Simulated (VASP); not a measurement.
# NbTe2 in VASP: a series of runs

The runs below take NbTe2 through single point, with PBE.

Program: VASP 6.6.1. These are calculated values, not measurements. Logs are shortened: lines on timing, memory, paths and dates and some standing lists are left out, and cuts for length are marked.

### Step 1. The cell of the first run

The cell holds a slab with vacuum, 9 atoms: a = 3.615 Å, b = 9.908 Å, c = 13.142 Å, α = 90.00°, β = 90.00°, γ = 100.51°.

### Step 2. Single point, PBE

Contents of INCAR:

```
SYSTEM = NbTe2
PREC = Accurate
ENCUT = 400
EDIFF = 1E-6
ISMEAR = 0
SIGMA = 0.05
LREAL = .FALSE.
LASPH = .TRUE.
NELM = 120
ALGO = Normal
ISIF = 2
LWAVE = .FALSE.
LCHARG = .FALSE.
LDIPOL = .TRUE.
IDIPOL = 3
DIPOL = 0.5 0.5 0.500
GGA = PE
NBANDS = 48
GGA_COMPAT = .FALSE.
NELMDL = -8
```

Contents of KPOINTS:

```
Automatic mesh
0
G
  10 4 1
  0 0 0
```

Contents of POSCAR:

```
NbTe2
1.0
    3.6149958950      0.0000516790      0.0000000000
   -1.8073603780      9.7414525020      0.0000000000
    0.0000000000      0.0000000000     13.1424257320
Nb Te
3 6
Direct
    0.0385313927      0.0768223217      0.4927595177
    0.3189424333      0.6381253300      0.5072404823
    0.6787369130      0.3574738259      0.5000000000
    0.9030827628      0.8062960468      0.3956151768
    0.5739186715      0.1475927446      0.3424025436
    0.2312147053      0.4623395223      0.3497755046
    0.4543910632      0.9086516050      0.6043848232
    0.7835551545      0.5673549072      0.6575974564
    0.1262591207      0.2526081295      0.6502244954
```

Potentials or basis: VASP PAW PBE potentials, release 64 (Nb_sv, Te).

Started as:

```console
$ cat potpaw_PBE.64/Nb_sv/POTCAR potpaw_PBE.64/Te/POTCAR > POTCAR
$ mpirun -np 1 vasp_std > vasp.out
```

OUTCAR:

```text
SYSTEM = NbTe2
   PREC = Accurate
   ENCUT = 400
   EDIFF = 1E-6
   ISMEAR = 0
   LREAL = .FALSE.
   LASPH = .TRUE.
   NELM = 120
   ISIF = 2
   GGA = PE
   NELMDL = -8

 ion  position               nearest neighbor table
   1  0.039  0.077  0.493-   9 2.69   5 2.77   5 2.77   7 2.85   7 2.85   4 2.93
   2  0.319  0.638  0.507-   6 2.69   8 2.77   8 2.77   4 2.85   4 2.85   7 2.93
   3  0.679  0.357  0.500-   6 2.86   9 2.86   6 2.87   9 2.87   8 2.91   5 2.91
   4  0.903  0.806  0.396-   2 2.85   2 2.85   1 2.93   7 3.43   7 3.43
   5  0.574  0.148  0.342-   1 2.77   1 2.77   3 2.91   6 3.56   6 3.56
   6  0.231  0.462  0.350-   2 2.69   3 2.86   3 2.87   5 3.56   5 3.56
   7  0.454  0.909  0.604-   1 2.85   1 2.85   2 2.93   4 3.43   4 3.43
   8  0.784  0.567  0.658-   2 2.77   2 2.77   3 2.91   9 3.56   9 3.56
   9  0.126  0.253  0.650-   1 2.69   3 2.86   3 2.87   8 3.56   8 3.56

  LATTYP: Found a simple monoclinic cell.
 ALAT       =     3.6149958954
 B/A-ratio  =     3.6355299183
 C/A-ratio  =     2.7407213475
 COS(beta)  =    -0.1824057823

  Lattice vectors:

 A1 = (   3.6149958950,   0.0000516790,   0.0000000000)
 A2 = (   0.0000000000,   0.0000000000, -13.1424257320)
 A3 = (  -1.8073603780,   9.7414525020,   0.0000000000)

Analysis of symmetry for initial positions (statically):
=====================================================================
 Subroutine PRICEL returns:
 Original cell was already a primitive cell.

 Routine SETGRP: Setting up the symmetry group for a
 simple monoclinic supercell.

 Subroutine GETGRP returns: Found  2 space group operations
 (whereof  1 operations were pure point group operations)
 out of a pool of  4 trial point group operations.

The static configuration has the point symmetry C_1 .
 The point group associated with its full space group is S_2 .

Analysis of symmetry for dynamics (positions and initial velocities):
=====================================================================
 Subroutine PRICEL returns:
 Original cell was already a primitive cell.

 Routine SETGRP: Setting up the symmetry group for a
 simple monoclinic supercell.

 Subroutine GETGRP returns: Found  2 space group operations
 (whereof  1 operations were pure point group operations)
 out of a pool of  4 trial point group operations.

The dynamic configuration has the point symmetry C_1 .
 The point group associated with its full space group is S_2 .

 Subroutine INISYM returns: Found  2 space group operations
 (whereof  1 operations are pure point group operations),
 and found     1 'primitive' translations

----------------------------------------------------------------------------------------

                                     Primitive cell

  volume of cell :     462.8158

  direct lattice vectors                    reciprocal lattice vectors
     3.614995895  0.000051679  0.000000000     0.276624753  0.051323005  0.000000000
    -1.807360378  9.741452502  0.000000000    -0.000001468  0.102653824  0.000000000
     0.000000000  0.000000000 13.142425732     0.000000000  0.000000000  0.076089454

  length of vectors
     3.614995895  9.907696422 13.142425732     0.281345526  0.102653824  0.076089454

  position of ions in fractional coordinates (direct lattice)
     0.038531393  0.076822322  0.492759518
     0.318942433  0.638125330  0.507240482
     0.678736913  0.357473826  0.500000000
     0.903082763  0.806296047  0.395615177
     0.573918672  0.147592745  0.342402544
     0.231214705  0.462339522  0.349775505
     0.454391063  0.908651605  0.604384823
     0.783555155  0.567354907  0.657597456
     0.126259121  0.252608129  0.650224495

  ion indices of the primitive-cell ions
   primitive index   ion index
                 1           1
                 2           2
                 3           3
                 4           4
                 5           5
                 6           6
                 7           7
                 8           8
                 9           9

----------------------------------------------------------------------------------------

 KPOINTS: Automatic mesh

Automatic generation of k-mesh.
 Grid dimensions read from file:
 generate k-points for:   10    4    1

 Generating k-lattice:

  Cartesian coordinates                     Fractional coordinates (reciprocal lattice)
     0.027662475  0.005132301  0.000000000     0.100000000  0.000000000  0.000000000
    -0.000000367  0.025663456  0.000000000     0.000000000  0.250000000  0.000000000
     0.000000000  0.000000000  0.076089454     0.000000000  0.000000000  1.000000000

  Length of vectors
     0.028134553  0.025663456  0.076089454

  Shift w.r.t. Gamma in fractional coordinates (k-lattice)
     0.000000000  0.000000000  0.000000000

 Subroutine IBZKPT returns following result:
 ===========================================

 Found     22 irreducible k-points:

 Following reciprocal coordinates:
            Coordinates               Weight
  0.000000  0.000000  0.000000      1.000000
  0.100000  0.000000  0.000000      2.000000
  0.200000  0.000000  0.000000      2.000000
  0.300000 -0.000000  0.000000      2.000000
  0.400000  0.000000  0.000000      2.000000
  0.500000  0.000000  0.000000      1.000000
[... 14 lines left out ...]
  0.400000  0.500000  0.000000      2.000000
  0.500000  0.500000  0.000000      1.000000
   k-points           NKPTS =     22   k-points in BZ     NKDIM =     22   number of bands    NBANDS=     48
   number of dos      NEDOS =    301   number of ions     NIONS =      9
   total plane-waves  NPLWV = 151200
   dimension x,y,z NGX =    24 NGY =   70 NGZ =   90
   dimension x,y,z NGXF=    48 NGYF=  140 NGZF=  180
   ions per type =               3   6
   NGX,Y,Z   is equivalent  to a cutoff of  11.04, 11.75, 11.38 a.u.
   NGXF,Y,Z  is equivalent  to a cutoff of  22.07, 23.49, 22.77 a.u.
 SYSTEM =  NbTe2
   PREC   = accura    normal or accurate (medium, high low for compatibility)
   ISTART =      0    job   : 0-new  1-cont  2-samecut
   ICHARG =      2    charge: 1-file 2-atom 10-const
   ISPIN  =      1    spin polarized calculation?
   LNONCOLLINEAR =      F non collinear calculations
   LSORBIT =      F    spin-orbit coupling
   LASPH  =      T    aspherical Exc in radial PAW
   ENCUT  =  400.0 eV  29.40 Ry    5.42 a.u.   5.90 16.16 21.43*2*pi/ulx,y,z
   NELM   =    120;   NELMIN=  2; NELMDL= -8     # of ELM steps
   EDIFF  = 0.1E-05   stopping-criterion for ELM
   LREAL  =      F    real-space projection
   EDIFFG = 0.1E-04   stopping-criterion for IOM
   NSW    =      0    number of steps for IOM
   IBRION =     -1    ionic relax: 0-MD 1-quasi-New 2-CG
   NFREE  =      0    steps in history (QN), initial steepest desc. (CG)
   ISIF   =      2    stress and relaxation
   ISYM   =      2    0-nonsym 1-usesym 2-fastsym
   POTIM  = 0.5000    time-step for ionic-motion
   TEBEG  =    0.0;   TEEND  =   0.0 temperature during run
   PSTRESS=    0.0 pullay stress
   NELECT =      75.0000    total number of electrons
   NUPDOWN=      -1.0000    fix difference up-down
   EMIN   =  10.00;   EMAX   =-10.00  energy-range for DOS
   EFERMI =   0.00;   METHOD = LEGACY
   ISMEAR =     0;   SIGMA  =   0.05  broadening in eV -4-tet -1-fermi 0-gaus
   EFERMI_NEDOS =   21; number of points for ismear=-14 and -15
   IALGO  =     38    algorithm
   IMIX   =      4    mixing-type and parameters
     AMIX     =   0.40;   BMIX     =  1.00
     AMIX_MAG =   1.60;   BMIX_MAG =  1.00
  volume/ion in A,a.u.               =      51.42       347.03
  Fermi-wavevector in a.u.,A,eV,Ry     =   0.892536  1.686649 10.838685  0.796621
  Thomas-Fermi vector in A             =   2.014498
   LORBIT       =      0    0 simple, 1 ext, 2 COOP (PROOUT), +10 PAW based schemes
   GGA     = PE    functional components
   LHFCALC =     F    Hartree Fock is set to
   AEXX    =    0.0000 exact exchange contribution
   IVDW    =     0    specifies the selected vdW correction
   LEPSILON=     F    determine dielectric tensor
   LRPA    =     F    only Hartree local field effects (RPA)
 non-spin polarized calculation
 Gauss-broadening in eV      SIGMA  =   0.05
  energy-cutoff  :      400.00
  volume of cell :      462.82
 maximum number of plane-waves:      8444
   NGX = 11   NGY = 33   NGZ = 43

 dipolmoment           0.000000      0.000000     -0.000000 electrons x Angstroem

 number of electron      75.0000001 magnetization

 dipolmoment           0.000000      0.000000      0.000000 electrons x Angstroem

 Free energy of the ion-electron system (eV)
  ---------------------------------------------------
  ext. energy  EPLUGINS =         0.00000000
  ---------------------------------------------------
  free energy    TOTEN  =       -53.48365210 eV

  energy without entropy =      -53.47625217  energy(sigma->0) =      -53.47995214

 E-fermi :   1.7056     XC(G=0):  -6.0928

 val. band max:        1.7012132703   @ k =   0.1000   0.5000   0.0000
 cond. band min:       1.7158835223   @ k =   0.2000   0.2500   0.0000
 fundamental gap:      0.0146702521
 Fermi energy:         1.7055834985

 k-point     1 :       0.0000    0.0000    0.0000
  band No.  band energies     occupation
      1     -53.3093      2.00000
      2     -53.2960      2.00000
      3     -53.2800      2.00000
      4     -29.4801      2.00000
      5     -29.4546      2.00000
      6     -29.4068      2.00000
[... 40 lines left out ...]
     47       4.6956      0.00000
     48       5.2709      0.00000

 k-point     2 :       0.1000    0.0000    0.0000
  band No.  band energies     occupation
      1     -53.3080      2.00000
      2     -53.2954      2.00000
      3     -53.2801      2.00000
      4     -29.4779      2.00000
      5     -29.4709      2.00000
      6     -29.4034      2.00000
[... 1012 lines left out ...]
 k-point    22 :       0.5000    0.5000    0.0000
  band No.  band energies     occupation
      1     -53.2901      2.00000
      2     -53.2901      2.00000
      3     -53.2872      2.00000
      4     -29.5758      2.00000
      5     -29.5372      2.00000
      6     -29.4978      2.00000
[... 40 lines left out ...]
     47       4.2300      0.00000
     48       4.8445      0.00000

------------------------ aborting loop because EDIFF is reached ----------------------------------------

 vacuum level on the upper side and lower side of the slab       (xc-potential included)        -0.619        -0.618

  FORCE on cell =-STRESS in cart. coord.  units (eV):
  Direction    XX          YY          ZZ          XY          YZ          ZX
  --------------------------------------------------------------------------------------
  -------------------------------------------------------------------------------------
  Total       -0.3523984     -0.3527478     -0.3016078     -0.0018578     -0.0042466     -0.0000291
  in kB       -1.2199337     -1.2211434     -1.0441069     -0.0064314     -0.0147010     -0.0001007
  external PRESSURE =      -1.1617280 kB  Pullay stress =       0.0000000 kB

 VOLUME and BASIS-vectors are now :
 -----------------------------------------------------------------------------
  energy-cutoff  :      400.00
  volume of cell :      462.82
      direct lattice vectors                 reciprocal lattice vectors
     3.614995895  0.000051679  0.000000000     0.276624753  0.051323005  0.000000000
    -1.807360378  9.741452502  0.000000000    -0.000001468  0.102653824  0.000000000
     0.000000000  0.000000000 13.142425732     0.000000000  0.000000000  0.076089454

 POSITION                                       TOTAL-FORCE (eV/Angst)
 -----------------------------------------------------------------------------------
      0.00045      0.74836      6.47606         0.000079      0.002047      0.001582
     -0.00035      6.21628      6.66637        -0.000079     -0.002047     -0.001582
      1.80755      3.48235      6.57121        -0.000000      0.000000      0.000000
      1.80737      7.85454      5.19934        -0.000124     -0.001941      0.007829
      1.80796      1.43780      4.50000         0.000060      0.001311      0.003509
      0.00023      4.50387      4.59690        -0.000013      0.000907      0.003404
      0.00036      8.85161      7.94308         0.000124      0.001941     -0.007829
      1.80713      5.52690      8.64243        -0.000060     -0.001311     -0.003509
     -0.00013      2.46078      8.54553         0.000013     -0.000907     -0.003404
 -----------------------------------------------------------------------------------
    total drift:                                0.000009     -0.000004      0.000017

  FREE ENERGIE OF THE ION-ELECTRON SYSTEM (eV)
  ---------------------------------------------------
  free  energy   TOTEN  =       -53.4836521018 eV

  energy  without entropy=      -53.4762521715  energy(sigma->0) =      -53.47995214

 vacuum level on the upper side and lower side of the slab         5.811         5.812
```

It took 20 min on 1 thread of Intel Xeon 8259CL, shared host; peak memory 0.52 GiB.

What came out:

* Free energy: -53.4837 eV
* Largest force: 0.008 eV/Å
* Band gap on the k mesh: zero (an odd number of electrons rules out a gap without spin polarisation)

Forces in eV/Å, atoms in the order of the input:
```
Nb   0.000  0.002  0.002
Nb   0.000 -0.002 -0.002
Nb   0.000  0.000  0.000
Te   0.000 -0.002  0.008
Te   0.000  0.001  0.004
Te   0.000  0.001  0.003
Te   0.000  0.002 -0.008
Te   0.000 -0.001 -0.004
Te   0.000 -0.001 -0.003
```

Caveat: spin-orbit coupling is left out, which moves the levels of the heavy elements.

### Step 3. Single point, PBE

This run uses another cell than the first one.

Contents of INCAR:

```
SYSTEM = NbTe2
PREC = Accurate
ENCUT = 400
EDIFF = 1E-6
ISMEAR = 0
SIGMA = 0.05
LREAL = .False.
LASPH = .True.
NELM = 120
ALGO = Normal
ISIF = 2
LWAVE = .False.
LCHARG = .True.
LDIPOL = .True.
IDIPOL = 3
DIPOL = 0.5 0.5 0.500
GGA = PE
LELF = .True.
LVHAR = .True.
LVACPOTAV = .True.
NBANDS = 48
GGA_COMPAT = .False.
NELMDL = -8
```

Contents of KPOINTS:

```
regular mesh
0
Gamma
  10 4 1
  0 0 0
```

Contents of POSCAR:

```
NbTe2
1.0
    3.6149958950      0.0000516790      0.0000000000
   -1.8073603780      9.7414525020      0.0000000000
    0.0000000000      0.0000000000     20.1424257320
Nb Te
3 6
Direct
    0.0385313927      0.0768223217      0.4952757676
    0.3189424333      0.6381253300      0.5047242324
    0.6787369130      0.3574738259      0.5000000000
    0.9030827628      0.8062960468      0.4318915306
    0.5739186715      0.1475927446      0.3971716270
    0.2312147053      0.4623395223      0.4019822984
    0.4543910632      0.9086516050      0.5681084694
    0.7835551545      0.5673549072      0.6028283730
    0.1262591207      0.2526081295      0.5980177016
```

Potentials or basis: VASP PAW PBE potentials, release 64 (Nb_sv, Te).

Started as:

```console
$ cat potpaw_PBE.64/Nb_sv/POTCAR potpaw_PBE.64/Te/POTCAR > POTCAR
$ mpirun -np 1 vasp_std > vasp.out
```

Wall time 38 min (1 thread of Intel Xeon 8259CL, shared host); peak memory 0.75 GiB.

It converged, with:

| Item | Value |
| --- | --- |
| Free energy | -53.4824 eV |
| Largest force | 0.008 eV/Å |
| Band gap on the k mesh | zero (an odd number of electrons rules out a gap without spin polarisation) |

Forces in eV/Å, atoms in the order of the input:
```
Nb   0.000  0.002  0.002
Nb   0.000 -0.002 -0.002
Nb   0.000  0.000  0.000
Te   0.000 -0.001  0.007
Te   0.000  0.001  0.003
Te   0.000  0.000  0.003
Te   0.000  0.001 -0.007
Te   0.000 -0.001 -0.003
Te   0.000  0.000 -0.003
```

Levels at points of the mesh, in eV from the Fermi level:
```tsv
k point	band 34	band 35	band 36	band 37	band 38	band 39	band 40	band 41
(0.00, 0.00, 0.00)	-0.51	-0.43	-0.26	-0.24	0.20	0.45	0.88	0.93
(0.50, 0.00, 0.00)	-1.49	-1.40	-1.05	-0.92	-0.64	1.20	1.48	2.06
(0.00, 0.50, 0.00)	-0.61	-0.44	-0.10	-0.07	0.16	0.20	0.84	1.06
(0.50, 0.50, 0.00)	-1.49	-1.40	-1.05	-0.92	-0.64	1.20	1.48	2.06
```

Caveat: spin-orbit coupling is left out, which moves the levels of the heavy elements.
